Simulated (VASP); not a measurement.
# I (Cmce) in VASP: notebook, part 2 of 2

VASP 6.6.1. Earlier steps stand in the parts before.

**5. Relaxation of cell and atoms, LDA**

The input, INCAR:

```
PREC = Accurate
ENCUT = 600
EDIFF = 1E-6
ISMEAR = -1
SIGMA = 0.05
LREAL = F
LASPH = T
NELM = 60
ALGO = Normal
ISIF = 3
LWAVE = F
LCHARG = F
IBRION = 2
NSW = 60
EDIFFG = -0.01
```

The input, KPOINTS:

```
Automatic mesh
0
Gamma
  7 7 3
```

The input, POSCAR:

```
I
1.0
    3.6350350000     -2.3950200000      0.0000000000
    3.6350350000      2.3950200000      0.0000000000
    0.0000000000      0.0000000000      9.7934400000
I
4
Direct
    0.6493000000      0.3507000000      0.3844000000
    0.1493000000      0.8507000000      0.1156000000
    0.3507000000      0.6493000000      0.6156000000
    0.8507000000      0.1493000000      0.8844000000
```

Potentials or basis: VASP PAW LDA potentials, release 64 (I).

Run with:

```sh
$ cat potpaw_LDA.64/I/POTCAR > POTCAR
$ mpirun -np 1 vasp_std > vasp.out
```

OUTCAR:

```text
PREC = Accurate
   ENCUT = 600
   EDIFF = 1E-6
   ISMEAR = -1
   LREAL = F
   LASPH = T
   NELM = 60
   ISIF = 3
   IBRION = 2
   NSW = 60
   EDIFFG = -0.01

 ion  position               nearest neighbor table
   1  0.649  0.351  0.384-   3 2.68   2 3.56   2 3.56
   2  0.149  0.851  0.116-   4 2.68   1 3.56   1 3.56
   3  0.351  0.649  0.616-   1 2.68   4 3.56   4 3.56
   4  0.851  0.149  0.884-   2 2.68   3 3.56   3 3.56

  LATTYP: Found a base centered orthorhombic cell.
 ALAT       =     4.7900400000
 B/A-ratio  =     1.5177472422
 C/A-ratio  =     2.0445424255

  Lattice vectors:

 A1 = (  -3.6350350000,  -2.3950200000,   0.0000000000)
 A2 = (   3.6350350000,  -2.3950200000,   0.0000000000)
 A3 = (   0.0000000000,   0.0000000000,   9.7934400000)

Analysis of symmetry for initial positions (statically):
=====================================================================
 Subroutine PRICEL returns:
 Original cell was already a primitive cell.

 Routine SETGRP: Setting up the symmetry group for a
 base centered orthorhombic supercell.

 Subroutine GETGRP returns: Found  8 space group operations
[... 279 lines left out ...]
  free  energy   TOTEN  =        -8.0417856676 eV

  energy  without entropy=       -8.0417194380  energy(sigma->0) =       -8.04175255

[... ionic steps 4 to 18 ...]

--------------------------------------- Ionic step       19  -------------------------------------------

 number of electron      27.9999999 magnetization

------------------------ aborting loop because EDIFF is reached ----------------------------------------
[... 71 lines left out ...]
--------------------------------------- Ionic step       21  -------------------------------------------

 number of electron      27.9999999 magnetization

 Free energy of the ion-electron system (eV)
  ---------------------------------------------------
  ext. energy  EPLUGINS =         0.00000000
  ---------------------------------------------------
  free energy    TOTEN  =        -8.10463423 eV

  energy without entropy =       -8.10457777  energy(sigma->0) =       -8.10460600

 E-fermi :   4.3602     XC(G=0):  -9.0327

 val. band max:        4.0202228051   @ k =   0.0000   0.0000   0.0000
 cond. band min:       4.7193270118   @ k =  -0.4286   0.4286   0.0000
 fundamental gap:      0.6991042067
 Fermi energy:         4.3601922759

 k-point     1 :       0.0000    0.0000    0.0000
  band No.  band energies     occupation
      1     -10.0729      2.00000
      2      -9.1128      2.00000
      3      -8.5101      2.00000
      4      -6.7913      2.00000
      5      -1.0078      2.00000
      6       0.8699      2.00000
[... 481 lines left out ...]
      5      -1.0080      2.00000
      6      -0.8289      2.00000
[... 10 lines left out ...]
     17       9.3420      0.00000
     18       9.7895      0.00000

 [... further k-points ...]

------------------------ aborting loop because EDIFF is reached ----------------------------------------

  FORCE on cell =-STRESS in cart. coord.  units (eV):
  Direction    XX          YY          ZZ          XY          YZ          ZX
  --------------------------------------------------------------------------------------
  -------------------------------------------------------------------------------------
  Total        0.0025224      0.0133031      0.0054462      0.0000000      0.0000000      0.0000000
  in kB        0.0274577      0.1448127      0.0592861      0.0000000      0.0000000      0.0000000
  external PRESSURE =       0.0771855 kB  Pullay stress =       0.0000000 kB
[... 19 lines left out ...]
  FREE ENERGIE OF THE ION-ELECTRON SYSTEM (eV)
  ---------------------------------------------------
  free  energy   TOTEN  =        -8.1046342277 eV

  energy  without entropy=       -8.1045777664  energy(sigma->0) =       -8.10460600

 reached required accuracy - stopping structural energy minimisation
```

OSZICAR:

```text
N       E                     dE             d eps       ncg     rms          rms(c)
DAV:   1     0.171786751680E+03    0.17179E+03   -0.11186E+04  1152   0.138E+03
DAV:   2     0.564009862493E+01   -0.16615E+03   -0.16350E+03  1662   0.188E+02
DAV:   3    -0.778912079309E+01   -0.13429E+02   -0.13401E+02  1386   0.629E+01
DAV:   4    -0.808025853401E+01   -0.29114E+00   -0.29102E+00  1478   0.107E+01
[... 169 lines left out ...]
DAV:   2    -0.810469377955E+01    0.14896E-03   -0.31611E-04  1160   0.101E-01    0.429E-02
DAV:   3    -0.810464752044E+01    0.46259E-04   -0.56941E-05  1212   0.352E-02    0.152E-02
DAV:   4    -0.810463539542E+01    0.12125E-04   -0.20796E-05  1194   0.203E-02    0.206E-02
DAV:   5    -0.810463422325E+01    0.11722E-05   -0.26910E-06   852   0.831E-03    0.623E-03
DAV:   6    -0.810463422769E+01   -0.44422E-08   -0.16662E-07   576   0.290E-03
  21 F= -.81046342E+01 E0= -.81046060E+01  d E =-.134770E-04
```

Wall time 8 min (1 thread of Intel Xeon 6975P-C (Granite Rapids), shared host); peak memory 0.32 GiB.

What came out:

```yaml
Free_energy: -8.1046 eV
Relaxed_volume: 36.80 Å³/atom
Relaxed_cell: a = 4.177 Å, b = 4.177 Å, c = 9.523 Å, α = 90.00°, β = 90.00°, γ = 62.36°
Space_group_after_relaxing_to_0.1_Å: Cmce (No. 64)
Energy_gained_by_relaxing: 75.7 meV/atom
Ionic_steps: 21
Pressure_after_relaxing: 0.0 GPa
Largest_force_after_relaxing: 0.004 eV/Å
Band_gap_on_the_k_mesh: 0.70 eV (least direct gap 1.06 eV)
```

Forces in eV/Å, atoms in the order of the input:
```
I    0.000 -0.001  0.004
I    0.000 -0.001 -0.004
I    0.000  0.001 -0.004
I    0.000  0.001  0.004
```

The path:
| step | energy change (eV) | largest force (eV/Å) | pressure (GPa) | volume (Å³) |
| --- | --- | --- | --- | --- |
| 1 | 0.0000 | 0.7267 | -0.90 | 170.52 |
| 2 | -0.1226 | 0.4134 | -1.17 | 164.69 |
| 3 | -0.2399 | 0.3987 | -0.45 | 149.30 |
| 4 | -0.2471 | 0.1945 | -0.84 | 152.96 |
| 5 | -0.2402 | 0.3115 | 1.47 | 144.95 |
| 6 | -0.2621 | 0.1989 | 0.12 | 149.24 |
| 7 | -0.2742 | 0.1652 | 0.15 | 148.51 |
| 8 | -0.2931 | 0.1467 | 0.29 | 146.27 |
| 9 | -0.2928 | 0.0602 | -0.62 | 148.64 |
| 10 | -0.2965 | 0.0415 | -0.17 | 147.41 |
| 11 | -0.3012 | 0.0387 | -0.05 | 147.39 |
| 12 | -0.3016 | 0.0546 | -0.01 | 147.38 |
| 13 | -0.3022 | 0.0260 | 0.09 | 147.30 |
| 14 | -0.3022 | 0.0267 | 0.10 | 147.30 |
| 15 | -0.3025 | 0.0154 | -0.06 | 147.78 |
| 16 | -0.3025 | 0.0159 | -0.03 | 147.68 |
| 17 | -0.3026 | 0.0115 | -0.03 | 147.60 |
| 18 | -0.3028 | 0.0040 | -0.03 | 147.36 |
| 19 | -0.3028 | 0.0080 | -0.03 | 147.28 |
| 20 | -0.3027 | 0.0082 | 0.07 | 146.96 |
| 21 | -0.3028 | 0.0043 | 0.01 | 147.18 |

Final structure:
```cif
data_structure
_symmetry_space_group_name_H-M 'P 1'
_symmetry_Int_Tables_number 1
_cell_length_a 4.1770
_cell_length_b 4.1770
_cell_length_c 9.5228
_cell_angle_alpha 90.000
_cell_angle_beta 90.000
_cell_angle_gamma 62.358
_cell_volume 147.18
loop_
_atom_site_label
_atom_site_type_symbol
_atom_site_fract_x
_atom_site_fract_y
_atom_site_fract_z
_atom_site_occupancy
I1 I 0.67923 0.32077 0.37695 1
I2 I 0.17923 0.82077 0.12305 1
I3 I 0.32077 0.67923 0.62305 1
I4 I 0.82077 0.17923 0.87695 1
```

Levels at points of the mesh, in eV from the valence-band top:
```csv
k point,band 10,band 11,band 12,band 13,band 14,band 15,band 16,band 17,band 18
"(0.00, 0.00, 0.00)",-1.34,-0.99,-0.88,-0.42,0.00,1.14,1.97,4.34,5.01
```

Caveat: spin-orbit coupling is left out, which moves the levels of the heavy elements. Zero-point motion and thermal expansion aren't in these numbers.

**6. Single point, PBE, non-collinear spin, zero start, spin-orbit coupling**

The input, INCAR:

```
PREC = Accurate ; ENCUT = 520
EDIFF = 1E-7 ; ISMEAR = -1
SIGMA = 0.05 ; LREAL = F
LASPH = T ; NELM = 150
ALGO = Normal ; ISIF = 2
LWAVE = F ; LCHARG = F
MAGMOM = 0 0 0 0 0 0 0 0 0 0 0 0 ; LORBIT = 11
LSORBIT = T ; GGA_COMPAT = F
LORBMOM = T ; GGA = PE
NBANDS = 42
```

The input, KPOINTS:

```
Automatic mesh
0
Gamma
  5 5 3
```

POSCAR is that of step 5.

Potentials or basis: VASP PAW PBE potentials, release 64 (I).

Run with:

```sh
$ cat potpaw_PBE.64/I/POTCAR > POTCAR
$ mpirun -np 1 vasp_ncl > vasp.out
```

Wall time 2.7 min (1 thread of Intel Xeon 6975P-C (Granite Rapids), shared host); peak memory 0.67 GiB.

It converged, with:

```
Free energy                                           : -6.4942 eV
Pressure                                              : 2.0 GPa
Largest force                                         : 0.984 eV/Å
Net moment                                            : 0.00 μB per cell
Valence electrons inside the program's atomic spheres : I 4.23
```

Forces in eV/Å, atoms in the order of the input:
```
I    0.000 -0.475 -0.861
I    0.000 -0.475  0.861
I    0.000  0.475  0.861
I    0.000  0.475 -0.861
```

Stress tensor (GPa, compression positive):
```
1.18 0.00 0.00
0.00 1.57 0.00
0.00 0.00 3.37
```

Moments on the atoms (μB; x, y, z):
```
I   0.00 0.00 0.00
I   0.00 0.00 0.00
I   0.00 0.00 0.00
I   0.00 0.00 0.00
```

Caveat: this functional lacks dispersion, which holds the molecules together, so the pressure and a relaxed volume are unreliable.

**7. Overview**

| task | level | potentials or basis | spin | cell | k mesh | cutoff (eV) | grid for exact exchange (PRECFOCK) | share of exact exchange | gap on the mesh (eV) | pressure (GPa) | largest force (eV/Å) |
| --- | --- | --- | --- | --- | --- | --- | --- | --- | --- | --- | --- |
| single point | r2SCAN | VASP PAW PBE potentials, release 64 (I) | off | a = 4.353, b = 4.353, c = 9.793 Å, angles 90.0, 90.0, 66.8°, 4 atoms, atomic positions A | 4 × 4 × 2 | 520 | - | - | 1.51 | 1.2 | 0.62 |
| single point | PBE0 | VASP PAW PBE potentials, release 64 (I) | off | a = 4.353, b = 4.353, c = 9.793 Å, angles 90.0, 90.0, 66.8°, 4 atoms, atomic positions A | 6 × 6 × 2 | 520 | Normal | 0.25 | 2.85 | 0.8 | 0.22 |
| single point | LDA | VASP PAW LDA potentials, release 64 (I) | off | a = 4.176, b = 4.176, c = 9.510 Å, angles 90.0, 90.0, 62.5°, 4 atoms, atomic positions B | 7 × 7 × 3 | 520 | - | - | 0.71 | 0.0 | - |
| relaxation of cell and atoms | LDA | VASP PAW LDA potentials, release 64 (I) | off | relaxed from a = 4.353, b = 4.353, c = 9.793 Å, angles 90.0, 90.0, 66.8°, 4 atoms, atomic positions A | 7 × 7 × 3 | 600 | - | - | 0.70 | 0.0 | - |
| single point | PBE | VASP PAW PBE potentials, release 64 (I) | non-collinear, zero start, SOC | a = 4.353, b = 4.353, c = 9.793 Å, angles 90.0, 90.0, 66.8°, 4 atoms, atomic positions A | 5 × 5 × 3 | 520 | - | - | - | 2.0 | 0.98 |

Alike in all rows: smearing fermi-dirac 0.05 eV.

Caveats: spin-orbit coupling is left out, which moves the levels of the heavy elements (at least some runs); the PAW data sets were made with another functional, which shifts forces and pressure a little (at least some runs); this functional lacks dispersion, which holds the molecules together, so the pressure and a relaxed volume are unreliable (at least some runs).

Total energies depend on the potentials used, so only differences within one code and one set of settings carry meaning.
